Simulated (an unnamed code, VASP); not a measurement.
TePb: VASP beside the unnamed code

POSCAR

```
TePb
1.0
    0.0000000000      3.0853790180      3.0853790180
    3.0853790180      0.0000000000      3.0853790180
    3.0853790180      3.0853790180      0.0000000000
Pb Te
1 1
Direct
    0.0000000000      0.0000000000      0.0000000000
    0.5000000000      0.5000000000      0.5000000000
```

Contents of INCAR.step1:

```
SYSTEM = TePb
PREC = Accurate
ENCUT = 600
ISMEAR = -1
SIGMA = 0.08
LREAL = .False.
LASPH = .True.
NELM = 60
GGA = PE
ALGO = Normal
EDIFF = 1E-4
LWAVE = .True.
LCHARG = .False.
```

The input INCAR.step2:

```
SYSTEM = TePb
PREC = Accurate
ENCUT = 600
EDIFF = 1E-7
ISMEAR = -1
SIGMA = 0.08
LREAL = .False.
LASPH = .True.
NELM = 60
ALGO = Normal
ISIF = 3
LWAVE = .False.
LCHARG = .False.
METAGGA = R2SCAN
LMIXTAU = .True.
IBRION = 2
NSW = 60
EDIFFG = -0.005
ISTART = 1
```

The input KPOINTS:

```
Automatic mesh
0
Gamma
  12 12 12
  0 0 0
```

Input for the unnamed code:

```yaml
crystal:
  lattice:
    - [0.0, 3.085379018, 3.085379018]
    - [3.085379018, 0.0, 3.085379018]
    - [3.085379018, 3.085379018, 0.0]
  atoms:
    - { symbol: Pb, position: [0.0, 0.0, 0.0] }
    - { symbol: Te, position: [0.5, 0.5, 0.5] }
kpoints:
  mp_grid: { grid: [12, 12, 12] }
scf:
  occupations: { method: fermi_dirac, width: 0.08 }
hamiltonian:
  xc: r2scan
  pseudopotentials: { kind: paw }
output:
  forces: true
  stress: true
relax:
  f_tol: 0.005
  max_steps: 40
  cell: {}
```

Alike in both runs: task relaxation of cell and atoms; functional r2SCAN; k mesh 12 × 12 × 12; occupations fermi-dirac, width 0.08 eV; no spin polarisation.

|  | VASP | unnamed code |
| --- | --- | --- |
| version | VASP 6.6.1 | unnamed code |
| potentials or method | VASP PAW PBE potentials, release 64 (Pb_d, Te) | PAW with the unnamed code's default frozen-core files, scalar-relativistic |
| plane-wave cutoff (eV) | 600 | 500 |
| valence electrons in the cell | 20 | 30 |

```tsv
	VASP	unnamed code	unnamed code less VASP
relaxed volume (Å³/atom)	34.85	34.85	+0.002
relaxed cell length with the largest relative difference (Å)	4.619	4.619	+0.0001
```

VASP's potentials were made for PBE, not for r2SCAN. VASP's potentials hold 20 valence electrons a cell and the unnamed code's 30, so a difference there can come from the potentials and not from the codes.

Neither program's run includes spin-orbit coupling. Noted on VASP's run: the volume moved by over 15 %.

How long it took:

|  | VASP | unnamed code |
| --- | --- | --- |
| wall time | not given | 60 s |
| run on | 1 core | 1 thread |
| processor | Intel Xeon 6975P-C (Granite Rapids) | Arm Neoverse V1 |
| launch command | `mpirun -np 1 vasp_std > vasp.out` | `dft run input.yaml --threads 1 --pin off --max-ram 2048MiB --backend cpu --events-out ev --progress --plain --runs-dir out` |

Each run was timed once on a shared host, so it is rough. The unnamed code's time covers its whole relaxation, of 5 steps. The unnamed code was a development build.
